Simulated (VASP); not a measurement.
# MgSe (F-43m) in VASP: notebook, part 2 of 2

VASP 6.6.1. The steps go on from the part before.

## Step 6: Single point, PBE

INCAR reads:

```
PREC = Accurate ; ENCUT = 600
EDIFF = 1E-6 ; ISMEAR = 0
SIGMA = 0.1 ; LREAL = False
LASPH = True ; NELM = 120
ALGO = Normal ; ISIF = 2
LWAVE = False ; LCHARG = False
GGA = PE ; NBANDS = 11
GGA_COMPAT = False
```

KPOINTS reads:

```
regular mesh
0
Gamma
  6 6 6
```

POSCAR reads:

```
MgSe
1.0
    0.0000000000      2.9941274533      2.9941274533
    2.9941274533      0.0000000000      2.9941274533
    2.9941274533      2.9941274533      0.0000000000
Mg Se
1 1
Direct
    0.0000000000      0.0000000000      0.0000000000
    0.7500000000      0.7500000000      0.7500000000
```

Potentials or basis: VASP PAW PBE potentials, release 64 (Mg, Se).

Started as:

```console
> cat potpaw_PBE.64/Mg/POTCAR potpaw_PBE.64/Se/POTCAR > POTCAR
> mpirun -np 1 vasp_std > vasp.out
```

OUTCAR:

```text
PREC = Accurate
   ENCUT = 600
   EDIFF = 1E-6
   ISMEAR = 0
   LREAL = False
   LASPH = True
   NELM = 120
   ISIF = 2
   GGA = PE

 ion  position               nearest neighbor table
   1  0.000  0.000  0.000-   2 2.59   2 2.59   2 2.59   2 2.59
   2  0.750  0.750  0.750-   1 2.59   1 2.59   1 2.59   1 2.59

  LATTYP: Found a face centered cubic cell.
 ALAT       =     5.9882549066

  Lattice vectors:

 A1 = (   0.0000000000,   2.9941274533,   2.9941274533)
 A2 = (   2.9941274533,   0.0000000000,   2.9941274533)
 A3 = (   2.9941274533,   2.9941274533,   0.0000000000)

Analysis of symmetry for initial positions (statically):
=====================================================================
 Subroutine PRICEL returns:
 Original cell was already a primitive cell.

 Routine SETGRP: Setting up the symmetry group for a
 face centered cubic supercell.

 Subroutine GETGRP returns: Found 24 space group operations
 (whereof 24 operations were pure point group operations)
 out of a pool of 48 trial point group operations.

The static configuration has the point symmetry T_d .

Analysis of symmetry for dynamics (positions and initial velocities):
=====================================================================
 Subroutine PRICEL returns:
 Original cell was already a primitive cell.

 Routine SETGRP: Setting up the symmetry group for a
 face centered cubic supercell.

 Subroutine GETGRP returns: Found 24 space group operations
 (whereof 24 operations were pure point group operations)
 out of a pool of 48 trial point group operations.

The dynamic configuration has the point symmetry T_d .

 Subroutine INISYM returns: Found 24 space group operations
 (whereof 24 operations are pure point group operations),
 and found     1 'primitive' translations

----------------------------------------------------------------------------------------

                                     Primitive cell

[... 108 lines left out ...]
   AEXX    =    0.0000 exact exchange contribution
   IVDW    =     0    specifies the selected vdW correction
   LEPSILON=     F    determine dielectric tensor
   LRPA    =     F    only Hartree local field effects (RPA)
 non-spin polarized calculation
 Gauss-broadening in eV      SIGMA  =   0.10
  energy-cutoff  :      600.00
  volume of cell :       53.68
 maximum number of plane-waves:      1820
 NGX is ok and might be reduce to    36
   NGX = 17   NGY = 17   NGZ = 17

 number of electron       8.0000000 magnetization

 Free energy of the ion-electron system (eV)
  ---------------------------------------------------
  ext. energy  EPLUGINS =         0.00000000
  ---------------------------------------------------
  free energy    TOTEN  =        -7.51902908 eV

  energy without entropy =       -7.51902908  energy(sigma->0) =       -7.51902908

 E-fermi :   1.0361     XC(G=0):  -8.1037

 val. band max:        0.5497722065   @ k =   0.0000   0.0000   0.0000
 cond. band min:       3.0997986178   @ k =   0.0000   0.0000   0.0000
 fundamental gap:      2.5500264113
 Fermi energy:         1.0361439589

 k-point     1 :       0.0000    0.0000    0.0000
  band No.  band energies     occupation
      1     -10.9868      2.00000
      2       0.5498      2.00000
      3       0.5498      2.00000
      4       0.5498      2.00000
      5       3.0998      0.00000
      6       7.6101      0.00000
      7       7.6101      0.00000
      8       7.6101      0.00000
      9      10.7843      0.00000
     10      10.7843      0.00000
     11      12.0735      0.00000
[... 197 lines left out ...]
 k-point    16 :      -0.3333    0.5000    0.1667
  band No.  band energies     occupation
      1     -10.2804      2.00000
      2      -2.0497      2.00000
      3      -1.0339      2.00000
      4      -0.7414      2.00000
      5       5.1198      0.00000
      6       6.6099      0.00000
      7       8.9184      0.00000
      8       9.3046      0.00000
      9      11.8288      0.00000
     10      13.3615      0.00000
     11      13.8975      0.00000

------------------------ aborting loop because EDIFF is reached ----------------------------------------

  FORCE on cell =-STRESS in cart. coord.  units (eV):
  Direction    XX          YY          ZZ          XY          YZ          ZX
  --------------------------------------------------------------------------------------
  -------------------------------------------------------------------------------------
  Total        0.0378698      0.0378698      0.0378698      0.0000000      0.0000000      0.0000000
  in kB        1.1302183      1.1302183      1.1302183      0.0000000      0.0000000      0.0000000
  external PRESSURE =       1.1302183 kB  Pullay stress =       0.0000000 kB

 VOLUME and BASIS-vectors are now :
 -----------------------------------------------------------------------------
  energy-cutoff  :      600.00
  volume of cell :       53.68
      direct lattice vectors                 reciprocal lattice vectors
     0.000000000  2.994127453  2.994127453    -0.166993559  0.166993559  0.166993559
     2.994127453  0.000000000  2.994127453     0.166993559 -0.166993559  0.166993559
     2.994127453  2.994127453  0.000000000     0.166993559  0.166993559 -0.166993559

 POSITION                                       TOTAL-FORCE (eV/Angst)
 -----------------------------------------------------------------------------------
      0.00000      0.00000      0.00000        -0.000000     -0.000000     -0.000000
      4.49119      4.49119      4.49119         0.000000      0.000000      0.000000
 -----------------------------------------------------------------------------------
    total drift:                               -0.000000     -0.000000     -0.000000

  FREE ENERGIE OF THE ION-ELECTRON SYSTEM (eV)
  ---------------------------------------------------
  free  energy   TOTEN  =        -7.5190290846 eV

  energy  without entropy=       -7.5190290846  energy(sigma->0) =       -7.51902908
```

Wall time 11 s (1 thread of Intel Xeon Platinum 8559C (Emerald Rapids), shared host); peak memory 0.2 GiB.

Results:

```
Free energy            : -7.5190 eV
Pressure               : 0.1 GPa
Band gap on the k mesh : 2.55 eV, direct
```

Levels at points of the mesh, in eV from the valence-band top:
| k point | band 1 | band 2 | band 3 | band 4 | band 5 | band 6 | band 7 | band 8 |
| --- | --- | --- | --- | --- | --- | --- | --- | --- |
| (0.00, 0.00, 0.00) | -11.54 | 0.00 | 0.00 | 0.00 | 2.55 | 7.06 | 7.06 | 7.06 |
| (0.50, 0.00, 0.00) | -11.01 | -3.13 | -0.36 | -0.36 | 4.15 | 6.90 | 6.90 | 8.10 |
| (0.50, 0.50, 0.00) | -10.83 | -2.87 | -1.08 | -1.08 | 3.46 | 4.86 | 10.52 | 11.12 |

PBE gaps usually lie below the measured ones, often by a third to a half.

## Step 7: Summary

| cell | k mesh | smearing | gap on the mesh (eV) | pressure (GPa) |
| --- | --- | --- | --- | --- |
| a = 4.234 Å, angles 60.0°, 2 atoms | 4 × 4 × 4 | gaussian 0.15 eV | 2.54 | 0.2 |
| a = 4.231 Å, angles 60.0°, 2 atoms | 4 × 4 × 4 | gaussian 0.15 eV | 2.56 | 0.3 |
| a = 4.234 Å, angles 60.0°, 2 atoms | 6 × 6 × 6 | gaussian 0.1 eV | 2.55 | 0.1 |

Alike in all rows: task single point; level PBE; potentials or basis VASP PAW PBE potentials, release 64 (Mg, Se); no spin polarisation; cutoff (eV) 600.

Caveats: some runs use coarse meshes.

Total energies depend on the potentials used, so only differences within one code and one set of settings carry meaning.
